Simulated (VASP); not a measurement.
# Li4GeN2 in VASP: notebook

Li4GeN2 is run at these levels: PBE; tasks: single point.

All numbers are computed with VASP 6.6.1; they aren't measurements. Logs are shortened: lines on timing, memory, paths and dates and some standing lists are left out, and cuts for length are marked.

### 1 The cell of the first run

It takes space group C2/m (No. 12, monoclinic). The conventional cell has a = 6.550 Å, b = 6.837 Å, c = 4.687 Å, α = 90.00°, β = 133.40°, γ = 90.00°. Within 3.1 Å of Li (site symmetry -1) lie 4 N at 2.34 to 2.38 Å and 2 Ge at 2.37 Å and 4 Li at 2.41 Å. Within 3.1 Å of Li (site symmetry 2/m) lie 4 N at 2.37 Å and 2 Ge at 2.38 Å and 4 Li at 2.41 Å. Li (site symmetry 2/m) has 2 Ge at 2.34 Å and 4 N at 2.37 Å and 4 Li at 2.41 Å within 3.1 Å. Within 3.1 Å of Ge (site symmetry 2/m) lie 8 Li at 2.34 to 2.38 Å and 4 N at 2.41 Å. N (site symmetry -1) has 8 Li at 2.34 to 2.38 Å and 2 Ge at 2.41 Å within 3.1 Å.

The cell was generated, and may not be a known phase.

### 2 Single point, PBE

The input, INCAR:

```
ALGO = Normal
EDIFF = 1E-6
ENCUT = 750
GGA = PE
GGA_COMPAT = False
ISIF = 2
ISMEAR = 0
LASPH = True
LCHARG = False
LREAL = False
LWAVE = False
NBANDS = 27
NELM = 120
PREC = Accurate
SIGMA = 0.15
```

The input, KPOINTS:

```
k-points
0
Gamma
  3 3 3
```

The input, POSCAR:

```
Li4GeN2
1.0
    3.3839451170     -3.4185844956     -0.3893706227
    3.3839451170      3.4185844956     -0.3893706227
   -2.9576565248      0.0000000000      3.6362753626
Li Ge N
4 1 2
Direct
    0.0000000000      0.5000000000      0.5000000000
    0.5000000000      0.0000000000      0.5000000000
    0.5000000000      0.5000000000      0.5000000000
    0.0000000000      0.0000000000      0.5000000000
    0.0000000000      0.0000000000      0.0000000000
    0.0000000000      0.5000000000      0.0000000000
    0.5000000000      0.0000000000      0.0000000000
```

Potentials or basis: VASP PAW PBE potentials, release 64 (Li_sv, Ge_d, N).

The run is started by

```sh
$ cat potpaw_PBE.64/Li_sv/POTCAR potpaw_PBE.64/Ge_d/POTCAR potpaw_PBE.64/N/POTCAR > POTCAR
$ mpirun -np 1 vasp_std > vasp.out
```

OUTCAR:

```text
EDIFF = 1E-6
   ENCUT = 750
   GGA = PE
   ISIF = 2
   ISMEAR = 0
   LASPH = True
   LREAL = False
   NELM = 120
   PREC = Accurate

 ion  position               nearest neighbor table
   1  0.000  0.500  0.500-   5 2.37   5 2.37   3 2.41   4 2.41   4 2.41   3 2.41
   2  0.500  0.000  0.500-   5 2.37   5 2.37   3 2.41   3 2.41   4 2.41   4 2.41
   3  0.500  0.500  0.500-   5 2.38   5 2.38   1 2.41   2 2.41   1 2.41   2 2.41
   4  0.000  0.000  0.500-   5 2.34   5 2.34   1 2.41   2 2.41   1 2.41   2 2.41
   5  0.000  0.000  0.000-   4 2.34   4 2.34   1 2.37   2 2.37   1 2.37   2 2.37   3 2.38   3 2.38

   6  0.000  0.500  0.000-
   7  0.500  0.000  0.000-

  Warning from LATTYP: Got some problem with cell dimensions!
  Tried to take original basis but could not verify dimensions!
  LATTYP: Found a base centered monoclinic cell.
 ALAT       =     6.5495381070
 B/A-ratio  =     1.0439162090
 C/A-ratio  =     0.7156598196
 COS(beta)  =    -0.6870408388

  Lattice vectors:

 A1 = (  -0.4262885922,   3.4185844956,  -3.2469047399)
 A2 = (  -0.4262885922,  -3.4185844956,  -3.2469047399)
 A3 = (  -2.9576565248,   0.0000000000,   3.6362753626)

Analysis of symmetry for initial positions (statically):
=====================================================================
 Subroutine PRICEL returns:
 Original cell was already a primitive cell.

 Routine SETGRP: Setting up the symmetry group for a
 base centered monoclinic supercell.

 Subroutine GETGRP returns: Found  4 space group operations
 (whereof  4 operations were pure point group operations)
 out of a pool of  4 trial point group operations.

The static configuration has the point symmetry C_2h.

Analysis of symmetry for dynamics (positions and initial velocities):
=====================================================================
 Subroutine PRICEL returns:
 Original cell was already a primitive cell.

 Routine SETGRP: Setting up the symmetry group for a
 base centered monoclinic supercell.

 Subroutine GETGRP returns: Found  4 space group operations
 (whereof  4 operations were pure point group operations)
 out of a pool of  4 trial point group operations.

The dynamic configuration has the point symmetry C_2h.

 Subroutine INISYM returns: Found  4 space group operations
 (whereof  4 operations are pure point group operations),
 and found     1 'primitive' translations

----------------------------------------------------------------------------------------
[... 93 lines left out ...]
   NFREE  =      0    steps in history (QN), initial steepest desc. (CG)
   ISIF   =      2    stress and relaxation
   ISYM   =      2    0-nonsym 1-usesym 2-fastsym
   POTIM  = 0.5000    time-step for ionic-motion
   TEBEG  =    0.0;   TEEND  =   0.0 temperature during run
   PSTRESS=    0.0 pullay stress
   NELECT =      36.0000    total number of electrons
   NUPDOWN=      -1.0000    fix difference up-down
   EMIN   =  10.00;   EMAX   =-10.00  energy-range for DOS
   EFERMI =   0.00;   METHOD = LEGACY
   ISMEAR =     0;   SIGMA  =   0.15  broadening in eV -4-tet -1-fermi 0-gaus
   EFERMI_NEDOS =   21; number of points for ismear=-14 and -15
   IALGO  =     38    algorithm
   IMIX   =      4    mixing-type and parameters
     AMIX     =   0.40;   BMIX     =  1.00
     AMIX_MAG =   1.60;   BMIX_MAG =  1.00
  volume/ion in A,a.u.               =      10.89        73.52
  Fermi-wavevector in a.u.,A,eV,Ry     =   1.274722  2.408875 22.108314  1.624915
  Thomas-Fermi vector in A             =   2.407474
   LORBIT       =      0    0 simple, 1 ext, 2 COOP (PROOUT), +10 PAW based schemes
   GGA     = PE    functional components
   LHFCALC =     F    Hartree Fock is set to
   AEXX    =    0.0000 exact exchange contribution
   IVDW    =     0    specifies the selected vdW correction
   LEPSILON=     F    determine dielectric tensor
   LRPA    =     F    only Hartree local field effects (RPA)
 non-spin polarized calculation
 Gauss-broadening in eV      SIGMA  =   0.15
  energy-cutoff  :      750.00
  volume of cell :       76.26
 maximum number of plane-waves:      3579
 NGX is ok and might be reduce to    48

 number of electron      36.0000008 magnetization

 Free energy of the ion-electron system (eV)
  ---------------------------------------------------
  ext. energy  EPLUGINS =         0.00000000
  ---------------------------------------------------
  free energy    TOTEN  =       -26.97719827 eV

  energy without entropy =      -26.89666747  energy(sigma->0) =      -26.93693287

 E-fermi :   3.0947     XC(G=0):  -9.8701

 val. band max:        3.0806115296   @ k =  -0.3333   0.3333   0.3333
 cond. band min:       3.0992292210   @ k =   0.3333   0.3333   0.3333
 fundamental gap:      0.0186176914
 Fermi energy:         3.0946835998

 k-point     1 :       0.0000    0.0000    0.0000
  band No.  band energies     occupation
      1     -42.0046      2.00000
      2     -41.9309      2.00000
      3     -41.9139      2.00000
      4     -41.8563      2.00000
      5     -20.8361      2.00000
      6     -20.8301      2.00000
[... 289 lines left out ...]
     26      11.8261      0.00000
     27      12.0766      0.00000

------------------------ aborting loop because EDIFF is reached ----------------------------------------

  FORCE on cell =-STRESS in cart. coord.  units (eV):
  Direction    XX          YY          ZZ          XY          YZ          ZX
  --------------------------------------------------------------------------------------
  -------------------------------------------------------------------------------------
  Total        0.0117448     -0.0758861     -0.0398902      0.0000000      0.0000000     -0.1822034
  in kB        0.2467593     -1.5943799     -0.8381008      0.0000000      0.0000000     -3.8281250
  external PRESSURE =      -0.7285738 kB  Pullay stress =       0.0000000 kB

 VOLUME and BASIS-vectors are now :
 -----------------------------------------------------------------------------
  energy-cutoff  :      750.00
  volume of cell :       76.26
      direct lattice vectors                 reciprocal lattice vectors
     3.383945117 -3.418584496 -0.389370623     0.163012966 -0.146259366  0.132590718
     3.383945117  3.418584496 -0.389370623     0.163012966  0.146259366  0.132590718
    -2.957656525  0.000000000  3.636275363     0.034910701  0.000000000  0.303402177

 POSITION                                       TOTAL-FORCE (eV/Angst)
 -----------------------------------------------------------------------------------
      0.21314      1.70929      1.62345         0.000000      0.000000     -0.000000
      0.21314     -1.70929      1.62345         0.000000     -0.000000     -0.000000
      1.90512      0.00000      1.42877         0.000000      0.000000     -0.000000
     -1.47883      0.00000      1.81814         0.000000      0.000000     -0.000000
      0.00000      0.00000      0.00000        -0.000000      0.000000      0.000000
      1.69197      1.70929     -0.19469         0.000000      0.000000     -0.000000
      1.69197     -1.70929     -0.19469        -0.000000      0.000000      0.000000
 -----------------------------------------------------------------------------------
    total drift:                               -0.000000     -0.000000      0.000000

  FREE ENERGIE OF THE ION-ELECTRON SYSTEM (eV)
  ---------------------------------------------------
  free  energy   TOTEN  =       -26.9771982657 eV

  energy  without entropy=      -26.8966674735  energy(sigma->0) =      -26.93693287
```

OSZICAR:

```text
N       E                     dE             d eps       ncg     rms          rms(c)
DAV:   1     0.345526906128E+03    0.34553E+03   -0.21034E+04   662   0.294E+03
DAV:   2     0.347941889254E+02   -0.31073E+03   -0.29640E+03   548   0.768E+02
DAV:   3    -0.182077009774E+02   -0.53002E+02   -0.51721E+02   661   0.175E+02
DAV:   4    -0.287245326034E+02   -0.10517E+02   -0.10397E+02  1040   0.565E+01
DAV:   5    -0.290849503923E+02   -0.36042E+00   -0.35975E+00   728   0.134E+01    0.887E+00
DAV:   6    -0.282560035334E+02    0.82895E+00   -0.29963E+01   821   0.224E+01    0.749E+00
DAV:   7    -0.270085337234E+02    0.12475E+01   -0.28813E+00   754   0.103E+01    0.248E+00
DAV:   8    -0.270565420647E+02   -0.48008E-01   -0.12629E+00   701   0.408E+00    0.213E+00
DAV:   9    -0.269832757535E+02    0.73266E-01   -0.75268E-01   749   0.304E+00    0.655E-01
DAV:  10    -0.269770667356E+02    0.62090E-02   -0.39435E-02   770   0.107E+00    0.242E-01
DAV:  11    -0.269771479952E+02   -0.81260E-04   -0.25675E-03   760   0.294E-01    0.526E-02
DAV:  12    -0.269772023740E+02   -0.54379E-04   -0.28775E-04   826   0.110E-01    0.365E-02
DAV:  13    -0.269771965168E+02    0.58572E-05   -0.68735E-05   736   0.418E-02    0.491E-03
DAV:  14    -0.269771979931E+02   -0.14763E-05   -0.61653E-06   629   0.199E-02    0.297E-03
DAV:  15    -0.269771982657E+02   -0.27260E-06   -0.39681E-07   496   0.505E-03
   1 F= -.26977198E+02 E0= -.26936933E+02  d E =-.805308E-01
```

stdout:

```text
POSCAR found type information on POSCAR LiGeN
 POSCAR found :  3 types and       7 ions
 scaLAPACK will be used
 LDA part: xc-table for (Slater+PW92), standard interpolation
 POSCAR, INCAR and KPOINTS ok, starting setup
 FFT: planning ... GRIDC
 FFT: planning ... GRID_SOFT
 FFT: planning ... GRID
 WAVECAR not read
 entering main loop
```

It took 78 s on 1 thread of Intel Xeon 8481C, shared host; peak memory 0.31 GiB.

Results:

| Quantity | Value |
| --- | --- |
| Free energy | -26.9772 eV |
| Pressure | -0.1 GPa |
| Band gap on the k mesh | zero (bands 18 and 19 overlap by 0.03 eV) |

Levels at points of the mesh, in eV from the Fermi level:
| k point | band 16 | band 17 | band 18 | band 19 | band 20 | band 21 |
| --- | --- | --- | --- | --- | --- | --- |
| (0.00, 0.00, 0.00) | -2.12 | -0.80 | -0.78 | 0.16 | 3.91 | 6.19 |

Caveat: the k points lie up to 0.54 Å⁻¹ apart.

### 3 Single point, PBE

This run uses another cell than the first one, of 15.86 Å³/atom.

The input, INCAR:

```
SYSTEM = Li4GeN2
PREC     = Accurate       ! precision mode
ENCUT    = 750            ! plane-wave cutoff, eV
EDIFF    = 1E-6           ! SCF threshold, eV
ISMEAR   = 0              ! smearing method
SIGMA    = 0.15           ! smearing width, eV
LREAL    = .FALSE.        ! projectors in reciprocal space
LASPH    = .TRUE.         ! aspherical terms in the spheres
NELM     = 120            ! most SCF steps
ALGO     = Normal         ! electronic algorithm
ISIF     = 2              ! what is computed and relaxed
LWAVE    = .FALSE.        ! write WAVECAR
LCHARG   = .FALSE.        ! write CHGCAR
GGA      = PE             ! functional
NBANDS   = 27             ! bands
GGA_COMPAT= .FALSE.
```

The input, KPOINTS:

```
regular mesh
0
G
  3 3 3
  0 0 0
```

The input, POSCAR:

```
Li4GeN2
1.0
   -2.6475870913      2.6475870913      3.9599407130
    2.6475870913     -2.6475870913      3.9599407130
    2.6475870913      2.6475870913     -3.9599407130
Li Ge N
4 1 2
Direct
    0.5000045610      0.0000045610      0.0000091221
    0.9999954390      0.4999954390      0.9999908779
    0.0000045610      0.9999954390      0.5000000000
    0.4999954390      0.5000045610      0.5000000000
    0.5000000000      0.5000000000      0.0000000000
    0.7500000000      0.2500000000      0.5000000000
    0.2500000000      0.7500000000      0.5000000000
```

Potentials or basis: VASP PAW PBE potentials, release 64 (Li_sv, Ge_d, N).

The run is started by

```sh
$ cat potpaw_PBE.64/Li_sv/POTCAR potpaw_PBE.64/Ge_d/POTCAR potpaw_PBE.64/N/POTCAR > POTCAR
$ mpirun -np 1 vasp_std > vasp.out
```

Run time: 57 s. Hardware: 1 thread of Intel Xeon (Emerald Rapids), shared host; peak memory 0.35 GiB.

Results (log left out):

```
Free energy            : -26.3288 eV
Pressure               : -0.3 GPa
Band gap on the k mesh : 0.03 eV (least direct gap 0.47 eV)
```

Stress tensor (GPa, compression positive):
```
-0.25  0.00  0.00
 0.00 -0.25  0.00
 0.00  0.00 -0.46
```

Levels at points of the mesh, in eV from the valence-band top:
| k point | band 16 | band 17 | band 18 | band 19 | band 20 | band 21 |
| --- | --- | --- | --- | --- | --- | --- |
| (0.00, 0.00, 0.00) | -0.70 | -0.70 | -0.58 | 0.34 | 0.58 | 0.58 |

Caveat: the k points lie up to 0.48 Å⁻¹ apart; the smearing spreads over this small gap.

The gap in the log of VASP goes by the Fermi energy; the results here count the filled bands.